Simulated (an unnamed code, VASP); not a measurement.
One calculation of SiC, two programs

```
CELL_PARAMETERS angstrom
3.09500 0.00000 0.00000
-1.54750 2.68035 0.00000
0.00000 0.00000 15.17000
ATOMIC_POSITIONS crystal
Si 0.00000 0.00000 0.12500
Si 0.00000 0.00000 0.62500
Si 0.33333 0.66667 0.29170
Si 0.66667 0.33333 0.79170
Si 0.33333 0.66667 0.95830
Si 0.66667 0.33333 0.45830
C 0.00000 0.00000 0.00000
C 0.00000 0.00000 0.50000
C 0.33333 0.66667 0.16670
C 0.66667 0.33333 0.66670
C 0.33333 0.66667 0.83330
C 0.66667 0.33333 0.33330
```

Alike in both runs: task electric field gradients; functional r2SCAN; k mesh 10 × 10 × 2; occupations fermi-dirac, width 0.01 eV; no spin polarisation.

|  | VASP | unnamed code |
| --- | --- | --- |
| version | VASP 6.6.1 | unnamed code |
| potentials or method | VASP PAW PBE potentials, release 64 (Si, C) | plane-wave PAW, scalar-relativistic |
| plane-wave cutoff (eV) | 580 | 500 |
| valence electrons in the cell | 48 | 48 |

The unnamed code gave:

- gap on the k mesh at the Fermi level (eV): 2.38
- pressure (GPa): -3.3
- traceless stress, the component that is largest in VASP (GPa): 0.56
- rms of the force components (eV/Å): 0.041
- size of Vzz on the site where it differs most (V/Å²): 1.6

Task: Which values does VASP return?

Result: gap on the k mesh at the Fermi level (eV): 2.39; pressure (GPa): -3.6; traceless stress, the component that is largest in VASP (GPa): 0.57; rms of the force components (eV/Å): 0.041; size of Vzz on the site where it differs most (V/Å²): 1.6.

VASP's potentials were made for PBE, not for r2SCAN. Atom by atom the forces differ by 0.000 eV/Å (rms over components). With one functional, cell and mesh, what is left measures potentials, basis and numerics.

Cost of the runs:

|  | VASP | unnamed code |
| --- | --- | --- |
| wall time | not given | 56 s |
| run on | 1 core | 1 thread |
| processor | virtual AMD Turin | Arm Neoverse N1 |
| launch command | `mpirun -np 1 vasp_std > vasp.out` | `dft run input.yaml --threads 1 --pin off --max-ram 3072MiB --backend cpu --events-out ev --progress --plain --runs-dir out` |

Each time is that of a single run on a shared host, so it is rough. A run may also have computed things that aren't shown. The unnamed code was a development build. These times show the scale of the cost.
